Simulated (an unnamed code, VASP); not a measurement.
**One calculation of NiO2, two programs**

```
CELL_PARAMETERS angstrom
2.91215 0.00000 0.00000
-1.45608 2.52200 0.00000
0.00000 0.00000 10.55527
ATOMIC_POSITIONS crystal
Ni 0.00000 0.00000 0.00000
Ni 0.00000 0.00000 0.50000
O 0.66667 0.33333 0.08908
O 0.66667 0.33333 0.41092
O 0.33333 0.66667 0.91092
O 0.33333 0.66667 0.58908
```

Alike in both runs: task relaxation of cell and atoms; functional r2SCAN; k mesh 6 × 6 × 2; occupations gaussian, width 0.1 eV; no spin polarisation.

|  | VASP | unnamed code |
| --- | --- | --- |
| version | VASP 6.6.1 | unnamed code |
| potentials or method | VASP PAW PBE potentials, release 64 (Ni, O) | scalar-relativistic, plane waves, PAW |
| plane-wave cutoff (eV) | 600 | 500 |
| valence electrons in the cell | 44 | 60 |

VASP gave:

```
gap on the k mesh at the Fermi level, each at its own relaxed structure (eV)  : 1.71
relaxed volume (Å³/atom)                                                      : 11.75
relaxed length of the cell vector where the two differ most in proportion (Å) : 10.534
```

Q: Estimate the unnamed code's values.

A: gap on the k mesh at the Fermi level, each at its own relaxed structure (eV): 1.76; relaxed volume (Å³/atom): 11.50; relaxed length of the cell vector where the two differ most in proportion (Å): 10.346.

VASP's potentials were made for PBE, not for r2SCAN. VASP's potentials hold 44 valence electrons a cell and the unnamed code's 60, so a difference there can come from the potentials and not from the codes.

Time and hardware:

- unnamed code: 97 s of wall time on 1 thread of an Intel Xeon at 2.5 GHz (Skylake/Cascade Lake), started by `dft run input.yaml --threads 1 --pin off --max-ram 2560MiB --backend cpu --events-out ev --progress --plain --runs-dir out`.

Each time is that of a single run on a shared host, so it is rough. The unnamed code's time covers its whole relaxation, of 5 steps. The unnamed code was a development build. These times show the scale of the cost.
